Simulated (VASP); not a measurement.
# Co (P6_3/mmc) in VASP: notebook

The runs below take Co through single point, with PBE.

Everything below comes from runs of VASP 6.6.1. Logs are shortened: lines on timing, memory, paths and dates and some standing lists are left out, and cuts for length are marked.

**1. The cell of the first run**

It takes space group P6_3/mmc (No. 194, hexagonal). The conventional cell has a = 2.494 Å, b = 2.494 Å, c = 4.028 Å, α = 90.00°, β = 90.00°, γ = 120.00°. Co (site symmetry -6m2) has 12 Co at 2.48 to 2.49 Å within 3.3 Å.

**2. Single point, PBE, collinear spin, ferromagnetic start**

File INCAR:

```
  PREC = Accurate
  ENCUT = 520
  EDIFF = 1E-6
  ISMEAR = -1
  SIGMA = 0.3
  LREAL = F
  LASPH = T
  NELM = 150
  ALGO = Normal
  ISIF = 2
  LWAVE = F
  LCHARG = F
  ISPIN = 2
  MAGMOM = 1.69 1.69
  LORBIT = 11
  LMAXMIX = 4
  GGA = PE
  NBANDS = 20
```

File KPOINTS:

```
Automatic mesh
0
Gamma
  14 14 8
```

File POSCAR:

```
Co
1.0
    2.4935221926      0.0000000000      0.0000000000
   -1.2467610963      2.1594535637      0.0000000000
    0.0000000000      0.0000000000      4.0277844638
Co
2
Direct
    0.3333333333      0.6666666667      0.2500000000
    0.6666666667      0.3333333333      0.7500000000
```

Potentials or basis: VASP PAW PBE potentials, release 64 (Co).

On the command line:

```
cat potpaw_PBE.64/Co/POTCAR > POTCAR
mpirun -np 1 vasp_std > vasp.out
```

OUTCAR:

```text
PREC = Accurate
   ENCUT = 520
   EDIFF = 1E-6
   ISMEAR = -1
   LREAL = F
   LASPH = T
   NELM = 150
   ISIF = 2
   ISPIN = 2
   LORBIT = 11
   GGA = PE

 ion  position               nearest neighbor table
   1  0.333  0.667  0.250-   2 2.48   2 2.48   2 2.48   2 2.48   2 2.48   2 2.48
   2  0.667  0.333  0.750-   1 2.48   1 2.48   1 2.48   1 2.48   1 2.48   1 2.48

  LATTYP: Found a hexagonal cell.
 ALAT       =     2.4935221926
 C/A-ratio  =     1.6152992244

  Lattice vectors:

 A1 = (   2.4935221926,   0.0000000000,   0.0000000000)
 A2 = (  -1.2467610963,   2.1594535637,   0.0000000000)
 A3 = (   0.0000000000,   0.0000000000,   4.0277844638)

Analysis of symmetry for initial positions (statically):
=====================================================================
 Subroutine PRICEL returns:
 Original cell was already a primitive cell.

 Routine SETGRP: Setting up the symmetry group for a
 hexagonal supercell.

 Subroutine GETGRP returns: Found 24 space group operations
 (whereof 12 operations were pure point group operations)
 out of a pool of 24 trial point group operations.

The static configuration has the point symmetry D_3d.
 The point group associated with its full space group is D_6h.

Analysis of symmetry for dynamics (positions and initial velocities):
=====================================================================
 Subroutine PRICEL returns:
 Original cell was already a primitive cell.

 Routine SETGRP: Setting up the symmetry group for a
 hexagonal supercell.

 Subroutine GETGRP returns: Found 24 space group operations
 (whereof 12 operations were pure point group operations)
 out of a pool of 24 trial point group operations.

The dynamic configuration has the point symmetry D_3d.
 The point group associated with its full space group is D_6h.

Analysis of structural, dynamic, and magnetic symmetry:
=====================================================================
 Subroutine PRICEL returns:
 Original cell was already a primitive cell.

 Routine SETGRP: Setting up the symmetry group for a
 hexagonal supercell.

 Subroutine GETGRP returns: Found 24 space group operations
 (whereof 12 operations were pure point group operations)
 out of a pool of 24 trial point group operations.

The overall configuration has the point symmetry D_3d.
 The point group associated with its full space group is D_6h.

 Subroutine INISYM returns: Found 24 space group operations
 (whereof 12 operations are pure point group operations),
 and found     1 'primitive' translations

----------------------------------------------------------------------------------------

                                     Primitive cell

  volume of cell :      21.6882

  direct lattice vectors                    reciprocal lattice vectors
     2.493522193  0.000000000  0.000000000     0.401039142  0.231540056  0.000000000
    -1.246761096  2.159453564  0.000000000     0.000000000  0.463080113  0.000000000
     0.000000000  0.000000000  4.027784464     0.000000000  0.000000000  0.248275450

  length of vectors
     2.493522193  2.493522193  4.027784464     0.463080113  0.463080113  0.248275450

  position of ions in fractional coordinates (direct lattice)
     0.333333333  0.666666667  0.250000000
     0.666666667  0.333333333  0.750000000

  ion indices of the primitive-cell ions
   primitive index   ion index
                 1           1
                 2           2

----------------------------------------------------------------------------------------

 KPOINTS: Automatic mesh

Automatic generation of k-mesh.
 Grid dimensions read from file:
 generate k-points for:   14   14    8

 Generating k-lattice:

  Cartesian coordinates                     Fractional coordinates (reciprocal lattice)
     0.028645653  0.016538575  0.000000000     0.071428571  0.000000000  0.000000000
     0.000000000  0.033077151  0.000000000     0.000000000  0.071428571  0.000000000
     0.000000000  0.000000000  0.031034431     0.000000000  0.000000000  0.125000000

  Length of vectors
     0.033077151  0.033077151  0.031034431

  Shift w.r.t. Gamma in fractional coordinates (k-lattice)
     0.000000000  0.000000000  0.000000000

 Subroutine IBZKPT returns following result:
 ===========================================

 Found    120 irreducible k-points:

 Following reciprocal coordinates:
            Coordinates               Weight
  0.000000  0.000000  0.000000      1.000000
  0.071429  0.000000  0.000000      6.000000
  0.142857  0.000000  0.000000      6.000000
  0.214286 -0.000000  0.000000      6.000000
  0.285714 -0.000000  0.000000      6.000000
  0.357143  0.000000  0.000000      6.000000
[... 16 lines left out ...]
  0.285714  0.285714  0.000000      6.000000
  0.357143  0.285714  0.000000      6.000000
 [... further k-points ...]
   k-points           NKPTS =    120   k-points in BZ     NKDIM =    120   number of bands    NBANDS=     20
   number of dos      NEDOS =    301   number of ions     NIONS =      2
   total plane-waves  NPLWV =  12000
   dimension x,y,z NGX =    20 NGY =   20 NGZ =   30
   dimension x,y,z NGXF=    40 NGYF=   40 NGZF=   60
   ions per type =               2
   NGX,Y,Z   is equivalent  to a cutoff of  13.33, 13.33, 12.38 a.u.
   NGXF,Y,Z  is equivalent  to a cutoff of  26.67, 26.67, 24.76 a.u.
 SYSTEM =  unknown system
   PREC   = accura    normal or accurate (medium, high low for compatibility)
   ISTART =      0    job   : 0-new  1-cont  2-samecut
   ICHARG =      2    charge: 1-file 2-atom 10-const
   ISPIN  =      2    spin polarized calculation?
   LNONCOLLINEAR =      F non collinear calculations
   LSORBIT =      F    spin-orbit coupling
   LASPH  =      T    aspherical Exc in radial PAW
   ENCUT  =  520.0 eV  38.22 Ry    6.18 a.u.   4.64  4.64  7.49*2*pi/ulx,y,z
   NELM   =    150;   NELMIN=  2; NELMDL= -5     # of ELM steps
   EDIFF  = 0.1E-05   stopping-criterion for ELM
   LREAL  =      F    real-space projection
   EDIFFG = 0.1E-04   stopping-criterion for IOM
   NSW    =      0    number of steps for IOM
   IBRION =     -1    ionic relax: 0-MD 1-quasi-New 2-CG
   NFREE  =      0    steps in history (QN), initial steepest desc. (CG)
   ISIF   =      2    stress and relaxation
   ISYM   =      2    0-nonsym 1-usesym 2-fastsym
   POTIM  = 0.5000    time-step for ionic-motion
   TEBEG  =    0.0;   TEEND  =   0.0 temperature during run
   PSTRESS=    0.0 pullay stress
   NELECT =      18.0000    total number of electrons
   NUPDOWN=      -1.0000    fix difference up-down
   EMIN   =  10.00;   EMAX   =-10.00  energy-range for DOS
   EFERMI =   0.00;   METHOD = LEGACY
   ISMEAR =    -1;   SIGMA  =   0.30  broadening in eV -4-tet -1-fermi 0-gaus
   EFERMI_NEDOS =   21; number of points for ismear=-14 and -15
   IALGO  =     38    algorithm
   IMIX   =      4    mixing-type and parameters
     AMIX     =   0.40;   BMIX     =  1.00
     AMIX_MAG =   1.60;   BMIX_MAG =  1.00
  volume/ion in A,a.u.               =      10.84        73.18
  Fermi-wavevector in a.u.,A,eV,Ry     =   1.538478  2.907301 32.203818  2.366914
  Thomas-Fermi vector in A             =   2.644841
   LORBIT       =     11    0 simple, 1 ext, 2 COOP (PROOUT), +10 PAW based schemes
   GGA     = PE    functional components
   LHFCALC =     F    Hartree Fock is set to
   AEXX    =    0.0000 exact exchange contribution
   IVDW    =     0    specifies the selected vdW correction
   LEPSILON=     F    determine dielectric tensor
   LRPA    =     F    only Hartree local field effects (RPA)
 spin polarized calculation
  energy-cutoff  :      520.00
  volume of cell :       21.69
 maximum number of plane-waves:       597
 NGX is ok and might be reduce to    20

 number of electron      17.9999996 magnetization       2.7401651

 Free energy of the ion-electron system (eV)
  ---------------------------------------------------
  ext. energy  EPLUGINS =         0.00000000
  ---------------------------------------------------
  free energy    TOTEN  =       -14.42338355 eV

  energy without entropy =      -13.56712188  energy(sigma->0) =      -13.99525272

 E-fermi :  10.2906     XC(G=0): -13.4107

 val. band max:       10.2903837307   @ k =   0.2857   0.1429   0.3750
 cond. band min:      10.2941150096   @ k =   0.0714   0.0000   0.2500
 fundamental gap:      0.0037312790
 Fermi energy:        10.2906113938

 spin component 1

 k-point     1 :       0.0000    0.0000    0.0000
  band No.  band energies     occupation
      1       1.3389      1.00000
      2       5.2112      1.00000
      3       7.7906      0.99976
      4       7.8012      0.99975
      5       7.8012      0.99975
      6       8.1185      0.99928
[... 12 lines left out ...]
     19      36.1475      0.00000
     20      36.1475      0.00000
[... 507 lines left out ...]
 k-point    24 :       0.3571    0.2857    0.0000
  band No.  band energies     occupation
      1       6.0544      1.00000
      2       6.3558      1.00000
      3       6.4102      1.00000
      4       6.7621      0.99999
      5       7.4789      0.99991
      6       7.5944      0.99988
[... 12 lines left out ...]
     19      27.1019      0.00000
     20      42.8855      0.00000

 [... further k-points ...]

 spin component 2

 k-point     1 :       0.0000    0.0000    0.0000
  band No.  band energies     occupation
      1       1.3587      1.00000
      2       6.0108      1.00000
      3       9.1577      0.97761
      4       9.1812      0.97582
      5       9.1812      0.97582
      6       9.5433      0.92352
[... 12 lines left out ...]
     19      36.4142      0.00000
     20      36.4142      0.00000
[... 507 lines left out ...]
 k-point    24 :       0.3571    0.2857    0.0000
  band No.  band energies     occupation
      1       7.1694      0.99997
      2       7.2128      0.99996
      3       7.3760      0.99994
      4       7.5747      0.99988
      5       8.7593      0.99397
      6       8.8593      0.99160
[... 12 lines left out ...]
     19      27.4397      0.00000
     20      43.0642      0.00000

 [... further k-points ...]
[... 5 lines left out ...]
  --------------------------------------------------------------------------------------
  -------------------------------------------------------------------------------------
  Total        0.0092167      0.0092167      0.1525729      0.0000000      0.0000000      0.0000000
  in kB        0.6808676      0.6808676     11.2710585      0.0000000      0.0000000      0.0000000
  external PRESSURE =       4.2109312 kB  Pullay stress =       0.0000000 kB

 VOLUME and BASIS-vectors are now :
 -----------------------------------------------------------------------------
  energy-cutoff  :      520.00
  volume of cell :       21.69
      direct lattice vectors                 reciprocal lattice vectors
     2.493522193  0.000000000  0.000000000     0.401039142  0.231540056  0.000000000
    -1.246761096  2.159453564  0.000000000     0.000000000  0.463080113  0.000000000
     0.000000000  0.000000000  4.027784464     0.000000000  0.000000000  0.248275450

 POSITION                                       TOTAL-FORCE (eV/Angst)
 -----------------------------------------------------------------------------------
     -0.00000      1.43964      1.00695        -0.000000      0.000000      0.000000
      1.24676      0.71982      3.02084         0.000000     -0.000000      0.000000
 -----------------------------------------------------------------------------------
    total drift:                               -0.000000      0.000000     -0.000000

  FREE ENERGIE OF THE ION-ELECTRON SYSTEM (eV)
  ---------------------------------------------------
  free  energy   TOTEN  =       -14.4233835538 eV

  energy  without entropy=      -13.5671218762  energy(sigma->0) =      -13.99525272

 total charge

# of ion       s       p       d       tot
------------------------------------------
    1        0.489   0.520   7.266   8.275
    2        0.489   0.520   7.266   8.275
--------------------------------------------------
tot          0.977   1.041  14.532  16.550

 magnetization (x)

# of ion       s       p       d       tot
------------------------------------------
    1       -0.011  -0.040   1.434   1.383
    2       -0.011  -0.040   1.434   1.383
--------------------------------------------------
tot         -0.023  -0.080   2.869   2.766
```

Run time: 38 s. Hardware: 1 thread of Intel Xeon 6975P-C (Granite Rapids), shared host; peak memory 0.19 GiB.

Results:

- Free energy: -14.4234 eV
- Pressure: 0.4 GPa
- Net moment: 2.74 μB per cell
- Site moments: Co +1.38 μB
- Valence electrons inside the program's atomic spheres: Co 8.28

Caveat: so wide a smearing shifts energies and pressures.

(Continued in part 2 of 2.)
